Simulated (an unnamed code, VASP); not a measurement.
**Mg: VASP beside the unnamed code**

```
Mg
1.0
     5.04389   -1.58846   -1.04935
     5.04389    1.58846   -1.04935
    -3.54623    0.00000    6.69235
Mg
4
Direct
  0.42669 0.42669 0.63947
  0.81244 0.81244 0.88893
  0.18756 0.18756 0.11107
  0.57331 0.57331 0.36053
```

Alike in both runs: functional PBE; k mesh 12 × 12 × 6; occupations gaussian, width 0.1 eV; no spin polarisation.

The unnamed code relaxed the structure, and its values are those at the end. VASP's run is a single point on that final structure, the one shown.

```csv
,VASP,unnamed code
version,VASP 6.6.1,unnamed code
potentials or method,"VASP PAW PBE potentials, release 64 (Mg)","scalar-relativistic, plane waves, PAW"
plane-wave cutoff (eV),520,420
valence electrons in the cell,8,40
```

The unnamed code gave:

```
gap on the k mesh at the Fermi level (eV) : none
pressure (GPa)                            : 0.0
```

Question: Estimate VASP's values.

Answer: gap on the k mesh at the Fermi level (eV): none; pressure (GPa): -0.1.

A gap of «none» marks a metal or a gap that the smearing closes. With one functional, cell and mesh, what is left measures potentials, basis and numerics. VASP's potentials hold 8 valence electrons a cell and the unnamed code's 40, so a difference there can come from the potentials and not from the codes.

How long it took:

- unnamed code: 54 s of wall time on 2 threads of an Arm Neoverse V2, started by `dft run input.yaml --threads 2 --pin off --max-ram 5120MiB --backend cpu --events-out ev --progress --plain --runs-dir out`.

Each time is that of a single run on a host shared with other jobs, which can slow it. The unnamed code's time covers its whole relaxation, of 6 steps. The unnamed code was a development build.
